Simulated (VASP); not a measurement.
Runs of VASP 6.6.1 on Ti. The structure is that of space group Im-3m (No. 229), or close to it. The cells are those of the table. This isn't the form of Ti at room conditions, which is hcp.

```csv
task,cell,cutoff (eV),gap on the mesh (eV),pressure (GPa)
single point,"a = 2.833 Å, angles 109.2, 109.2, 110.0°, 1 atom",500,none,(a)
electric field gradients,"a = 2.833 Å, angles 109.2, 109.2, 110.0°, 1 atom",400,none,-6.4
single point,"a = 2.861 Å, angles 109.2, 109.2, 110.0°, 1 atom",500,none,-8.4
electric field gradients,"a = 2.861 Å, angles 109.2, 109.2, 110.0°, 1 atom",400,none,-9.0
electric field gradients,"a = 2.852 Å, angles 109.7, 109.7, 108.9°, 1 atom",400,none,(b)
```

Alike in all rows: level PBEsol; potentials or basis VASP PAW PBE potentials, release 64 (Ti_sv); no spin polarisation; k mesh 17 × 17 × 17; smearing fermi-dirac 0.08 eV.

Problem. Fill in the values left out.

Solution. (a) -5.8; (b) -8.2.

Caveats: the cell stands under tension; the PAW data sets were made with another functional, which shifts forces and pressure a little.

A gap of «none» marks levels without a gap at the run's occupations.

Time and hardware: 5 timed runs behind this needed 31 s to 2 min of wall time each (median 68 s), on one MPI rank of Intel Xeon (Emerald Rapids) or Intel Xeon 8481C. Launch command: `mpirun -np 1 vasp_std > vasp.out`. The hosts were shared, so the times are rough.
